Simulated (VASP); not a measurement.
# Zr5N2 (R-3m) in VASP: single point with PBE

Aim: the single point of Zr5N2 with PBE.

All numbers are computed with VASP 6.6.1; they aren't measurements. Logs are shortened: lines on timing, memory, paths and dates and some standing lists are left out, and cuts for length are marked.

## 1. The cell of the first run

Symmetry: R-3m, No. 166, trigonal system. Conventional cell: a = 3.266 Å, b = 3.266 Å, c = 39.676 Å, α = 90.00°, β = 90.00°, γ = 120.00°. Within 3.0 Å of Zr (site symmetry 3m) lie 3 N at 2.27 Å. Zr (site symmetry 3m) has 3 N at 2.25 Å within 3.0 Å. Within 4.3 Å of Zr (site symmetry -3m) lie 12 Zr at 3.27 to 3.30 Å and 2 N at 3.98 Å. N (site symmetry 3m) has 6 Zr at 2.25 to 2.27 Å within 3.0 Å.

## 2. Single point, PBE (atoms taken out)

Input file INCAR:

```
ALGO = Normal ; EDIFF = 1E-6
ENCUT = 520 ; GGA = PE
ISIF = 2 ; ISMEAR = 0
LASPH = True ; LCHARG = True
LELF = True ; LREAL = False
LVHAR = True ; LWAVE = False
NBANDS = 44 ; NELM = 60
PREC = Accurate ; SIGMA = 0.2
```

Input file KPOINTS:

```
k-points
0
Gamma
  6 6 6
```

Input file POSCAR:

```
Zr5N2
1.0
    1.6328837261      0.9427458588     13.2254998804
   -1.6328837261      0.9427458588     13.2254998804
    0.0000000000     -1.8854917176     13.2254998804
Zr N
5 2
Direct
    0.5984770944      0.5984770944      0.5984770944
    0.2019333110      0.2019333110      0.2019333110
    0.4015229056      0.4015229056      0.4015229056
    0.7980666890      0.7980666890      0.7980666890
    0.0000000000      0.0000000000      0.0000000000
    0.8997275206      0.8997275206      0.8997275206
    0.1002724794      0.1002724794      0.1002724794
```

Potentials or basis: VASP PAW PBE potentials, release 64 (Zr_sv, N).

Command:

```
$ cat potpaw_PBE.64/Zr_sv/POTCAR potpaw_PBE.64/N/POTCAR > POTCAR
$ mpirun -np 1 vasp_std > vasp.out
```

OUTCAR:

```text
EDIFF = 1E-6
   ENCUT = 520
   GGA = PE
   ISIF = 2
   ISMEAR = 0
   LASPH = True
   LREAL = False
   NELM = 60
   PREC = Accurate

 ion  position               nearest neighbor table
   1  0.598  0.598  0.598-   6 2.27   6 2.27   6 2.27   2 3.14   2 3.14   2 3.14   5 3.30   5 3.30
                             5 3.30
   2  0.202  0.202  0.202-   6 2.25   6 2.25   6 2.25   1 3.14   1 3.14   1 3.14   4 3.37   4 3.37
                             4 3.37
   3  0.402  0.402  0.402-   7 2.27   7 2.27   7 2.27   4 3.14   4 3.14   4 3.14   5 3.30   5 3.30
                             5 3.30
   4  0.798  0.798  0.798-   7 2.25   7 2.25   7 2.25   3 3.14   3 3.14   3 3.14   2 3.37   2 3.37
                             2 3.37
   5  0.000  0.000  0.000-   1 3.30   3 3.30   1 3.30   1 3.30   3 3.30   3 3.30
   6  0.900  0.900  0.900-   2 2.25   2 2.25   2 2.25   1 2.27   1 2.27   1 2.27
   7  0.100  0.100  0.100-   4 2.25   4 2.25   4 2.25   3 2.27   3 2.27   3 2.27

  LATTYP: Found a trigonal (rhomboedric) cell.
 ALAT       =    13.3592262539
 COS(alpha) =     0.9701201848

  Lattice vectors:

 A1 = (   1.6328837261,   0.9427458588,  13.2254998804)
 A2 = (  -1.6328837261,   0.9427458588,  13.2254998804)
 A3 = (   0.0000000000,  -1.8854917176,  13.2254998804)

Analysis of symmetry for initial positions (statically):
=====================================================================
 Subroutine PRICEL returns:
 Original cell was already a primitive cell.

 Routine SETGRP: Setting up the symmetry group for a
 trigonal (rhombohedral) supercell.

 Subroutine GETGRP returns: Found 12 space group operations
 (whereof 12 operations were pure point group operations)
 out of a pool of 12 trial point group operations.

The static configuration has the point symmetry D_3d.

Analysis of symmetry for dynamics (positions and initial velocities):
=====================================================================
 Subroutine PRICEL returns:
 Original cell was already a primitive cell.

 Routine SETGRP: Setting up the symmetry group for a
 trigonal (rhombohedral) supercell.

 Subroutine GETGRP returns: Found 12 space group operations
 (whereof 12 operations were pure point group operations)
 out of a pool of 12 trial point group operations.

The dynamic configuration has the point symmetry D_3d.

 Subroutine INISYM returns: Found 12 space group operations
 (whereof 12 operations are pure point group operations),
 and found     1 'primitive' translations

----------------------------------------------------------------------------------------

                                     Primitive cell

  volume of cell :     122.1556

  direct lattice vectors                    reciprocal lattice vectors
     1.632883726  0.942745859 13.225499880     0.306206738  0.176788543  0.025203836
    -1.632883726  0.942745859 13.225499880    -0.306206738  0.176788543  0.025203836
     0.000000000 -1.885491718 13.225499880     0.000000000 -0.353577086  0.025203836

  length of vectors
    13.359226254 13.359226254 13.359226254     0.354474243  0.354474243  0.354474243

  position of ions in fractional coordinates (direct lattice)
     0.598477094  0.598477094  0.598477094
     0.201933311  0.201933311  0.201933311
     0.401522906  0.401522906  0.401522906
     0.798066689  0.798066689  0.798066689
     0.000000000  0.000000000  0.000000000
     0.899727521  0.899727521  0.899727521
     0.100272479  0.100272479  0.100272479

  ion indices of the primitive-cell ions
   primitive index   ion index
                 1           1
                 2           2
                 3           3
                 4           4
                 5           5
                 6           6
                 7           7

----------------------------------------------------------------------------------------

 KPOINTS: k-points

Automatic generation of k-mesh.
 Grid dimensions read from file:
 generate k-points for:    6    6    6

 Generating k-lattice:

  Cartesian coordinates                     Fractional coordinates (reciprocal lattice)
     0.051034456  0.029464757  0.004200639     0.166666667 -0.000000000  0.000000000
    -0.051034456  0.029464757  0.004200639    -0.000000000  0.166666667  0.000000000
     0.000000000 -0.058929514  0.004200639     0.000000000  0.000000000  0.166666667

  Length of vectors
     0.059079040  0.059079040  0.059079040

  Shift w.r.t. Gamma in fractional coordinates (k-lattice)
     0.000000000  0.000000000  0.000000000

 Subroutine IBZKPT returns following result:
 ===========================================

 Found     32 irreducible k-points:

 Following reciprocal coordinates:
            Coordinates               Weight
  0.000000  0.000000  0.000000      1.000000
  0.166667 -0.000000 -0.000000      6.000000
  0.333333  0.000000 -0.000000      6.000000
  0.500000 -0.000000 -0.000000      3.000000
  0.166667  0.166667  0.000000      6.000000
  0.333333  0.166667 -0.000000     12.000000
[... 16 lines left out ...]
  0.500000  0.500000  0.166667      6.000000
 -0.333333  0.500000  0.166667     12.000000
 [... further k-points ...]
   k-points           NKPTS =     32   k-points in BZ     NKDIM =     32   number of bands    NBANDS=     44
   number of dos      NEDOS =    301   number of ions     NIONS =      7
   total plane-waves  NPLWV = ******
   dimension x,y,z NGX =   100 NGY =  100 NGZ =  100
   dimension x,y,z NGXF=   200 NGYF=  200 NGZF=  200
   ions per type =               5   2
   NGX,Y,Z   is equivalent  to a cutoff of  12.44, 12.44, 12.44 a.u.
   NGXF,Y,Z  is equivalent  to a cutoff of  24.89, 24.89, 24.89 a.u.
 SYSTEM =  unknown system
   PREC   = accura    normal or accurate (medium, high low for compatibility)
   ISTART =      0    job   : 0-new  1-cont  2-samecut
   ICHARG =      2    charge: 1-file 2-atom 10-const
   ISPIN  =      1    spin polarized calculation?
   LNONCOLLINEAR =      F non collinear calculations
   LSORBIT =      F    spin-orbit coupling
   LASPH  =      T    aspherical Exc in radial PAW
   ENCUT  =  520.0 eV  38.22 Ry    6.18 a.u.  24.84 24.84 24.84*2*pi/ulx,y,z
   NELM   =     60;   NELMIN=  2; NELMDL= -5     # of ELM steps
   EDIFF  = 0.1E-05   stopping-criterion for ELM
   LREAL  =      F    real-space projection
   EDIFFG = 0.1E-04   stopping-criterion for IOM
   NSW    =      0    number of steps for IOM
   IBRION =     -1    ionic relax: 0-MD 1-quasi-New 2-CG
   NFREE  =      0    steps in history (QN), initial steepest desc. (CG)
   ISIF   =      2    stress and relaxation
   ISYM   =      2    0-nonsym 1-usesym 2-fastsym
   POTIM  = 0.5000    time-step for ionic-motion
   TEBEG  =    0.0;   TEEND  =   0.0 temperature during run
   PSTRESS=    0.0 pullay stress
   NELECT =      70.0000    total number of electrons
   NUPDOWN=      -1.0000    fix difference up-down
   EMIN   =  10.00;   EMAX   =-10.00  energy-range for DOS
   EFERMI =   0.00;   METHOD = LEGACY
   ISMEAR =     0;   SIGMA  =   0.20  broadening in eV -4-tet -1-fermi 0-gaus
   EFERMI_NEDOS =   21; number of points for ismear=-14 and -15
   IALGO  =     38    algorithm
   IMIX   =      4    mixing-type and parameters
     AMIX     =   0.40;   BMIX     =  1.00
     AMIX_MAG =   1.60;   BMIX_MAG =  1.00
  volume/ion in A,a.u.               =      17.45       117.76
  Fermi-wavevector in a.u.,A,eV,Ry     =   1.359783  2.569618 25.157324  1.849011
  Thomas-Fermi vector in A             =   2.486502
   LORBIT       =      0    0 simple, 1 ext, 2 COOP (PROOUT), +10 PAW based schemes
   GGA     = PE    functional components
   LHFCALC =     F    Hartree Fock is set to
   AEXX    =    0.0000 exact exchange contribution
   IVDW    =     0    specifies the selected vdW correction
   LEPSILON=     F    determine dielectric tensor
   LRPA    =     F    only Hartree local field effects (RPA)
 non-spin polarized calculation
 Gauss-broadening in eV      SIGMA  =   0.20
  energy-cutoff  :      520.00
  volume of cell :      122.16
 maximum number of plane-waves:      3328
   NGX = 49   NGY = 49   NGZ = 49

 number of electron      70.0000000 magnetization

 Free energy of the ion-electron system (eV)
  ---------------------------------------------------
  ext. energy  EPLUGINS =         0.00000000
  ---------------------------------------------------
  free energy    TOTEN  =       -66.39247035 eV

  energy without entropy =      -66.28358462  energy(sigma->0) =      -66.33802748

 E-fermi :   9.4730     XC(G=0): -11.4884

 val. band max:        9.4632715569   @ k =  -0.3333   0.1667   0.0000
 cond. band min:       9.4775811415   @ k =  -0.3333   0.5000   0.3333
 fundamental gap:      0.0143095846
 Fermi energy:         9.4729783675

 k-point     1 :       0.0000    0.0000    0.0000
  band No.  band energies     occupation
      1     -39.4393      2.00000
      2     -39.4222      2.00000
      3     -39.3365      2.00000
      4     -39.3108      2.00000
      5     -39.1919      2.00000
      6     -18.0141      2.00000
[... 36 lines left out ...]
     43      11.7366      0.00000
     44      11.8118      0.00000

 k-point     2 :       0.1667   -0.0000   -0.0000
  band No.  band energies     occupation
      1     -39.4114      2.00000
      2     -39.3970      2.00000
      3     -39.3203      2.00000
      4     -39.2980      2.00000
      5     -39.1752      2.00000
      6     -17.9548      2.00000
[... 36 lines left out ...]
     43      11.3199      0.00000
     44      11.6603      0.00000

 k-point     3 :       0.3333    0.0000   -0.0000
  band No.  band energies     occupation
      1     -39.3508      2.00000
      2     -39.3437      2.00000
      3     -39.2902      2.00000
      4     -39.2762      2.00000
      5     -39.1418      2.00000
      6     -17.9366      2.00000
[... 36 lines left out ...]
     43      12.6221      0.00000
     44      12.7252      0.00000

 k-point     4 :       0.5000   -0.0000   -0.0000
  band No.  band energies     occupation
      1     -39.3158      2.00000
      2     -39.3125      2.00000
      3     -39.2792      2.00000
      4     -39.2700      2.00000
      5     -39.1249      2.00000
      6     -18.0679      2.00000
[... 882 lines left out ...]
     43      12.9887      0.00000
     44      13.1040      0.00000

 k-point    23 :       0.5000    0.5000    0.1667
  band No.  band energies     occupation
      1     -39.3508      2.00000
      2     -39.3438      2.00000
      3     -39.2902      2.00000
      4     -39.2762      2.00000
      5     -39.1418      2.00000
      6     -17.9389      2.00000
[... 36 lines left out ...]
     43      12.3419      0.00000
     44      12.6584      0.00000

 k-point    24 :      -0.3333    0.5000    0.1667
  band No.  band energies     occupation
      1     -39.3161      2.00000
      2     -39.3130      2.00000
      3     -39.2789      2.00000
      4     -39.2697      2.00000
      5     -39.1249      2.00000
      6     -17.9702      2.00000
[... 36 lines left out ...]
     43      12.8181      0.00000
     44      13.1622      0.00000

 [... further k-points ...]

------------------------ aborting loop because EDIFF is reached ----------------------------------------

  FORCE on cell =-STRESS in cart. coord.  units (eV):
  Direction    XX          YY          ZZ          XY          YZ          ZX
  --------------------------------------------------------------------------------------
  -------------------------------------------------------------------------------------
  Total        0.1831188      0.1831188      0.4293681      0.0000000     -0.0000000      0.0000000
  in kB        2.4017637      2.4017637      5.6315398      0.0000000     -0.0000000      0.0000000
  external PRESSURE =       3.4783557 kB  Pullay stress =       0.0000000 kB

 VOLUME and BASIS-vectors are now :
 -----------------------------------------------------------------------------
  energy-cutoff  :      520.00
  volume of cell :      122.16
      direct lattice vectors                 reciprocal lattice vectors
     1.632883726  0.942745859 13.225499880     0.306206738  0.176788543  0.025203836
    -1.632883726  0.942745859 13.225499880    -0.306206738  0.176788543  0.025203836
     0.000000000 -1.885491718 13.225499880     0.000000000 -0.353577086  0.025203836

 POSITION                                       TOTAL-FORCE (eV/Angst)
 -----------------------------------------------------------------------------------
      0.00000      0.00000     23.74548         0.000000     -0.000000      0.009807
      0.00000      0.00000      8.01201         0.000000      0.000000     -0.014920
      0.00000      0.00000     15.93102         0.000000      0.000000     -0.009807
      0.00000      0.00000     31.66449         0.000000     -0.000000      0.014920
      0.00000      0.00000      0.00000         0.000000     -0.000000     -0.000000
      0.00000      0.00000     35.69804         0.000000     -0.000000      0.005767
      0.00000      0.00000      3.97846         0.000000     -0.000000     -0.005767
 -----------------------------------------------------------------------------------
    total drift:                                0.000000      0.000000      0.000000

  FREE ENERGIE OF THE ION-ELECTRON SYSTEM (eV)
  ---------------------------------------------------
  free  energy   TOTEN  =       -66.3924703531 eV

  energy  without entropy=      -66.2835846166  energy(sigma->0) =      -66.33802748
```

It took 44 min on 1 thread of Intel Xeon 6975P-C (Granite Rapids), shared host; peak memory 1.7 GiB.

What came out:

```
Free energy            : -66.3925 eV
Pressure               : 0.3 GPa
Largest force          : 0.015 eV/Å
Band gap on the k mesh : zero (bands 35 and 36 overlap by 0.76 eV)
```

Forces in eV/Å, atoms in the order of the input:
```
Zr   0.000  0.000  0.010
Zr   0.000  0.000 -0.015
Zr   0.000  0.000 -0.010
Zr   0.000  0.000  0.015
Zr   0.000  0.000  0.000
N    0.000  0.000  0.006
N    0.000  0.000 -0.006
```

Caveat: the k points lie up to 0.37 Å⁻¹ apart, too coarse for converged energies and pressures of a metal; the cell differs from its parent crystal (atoms taken out).
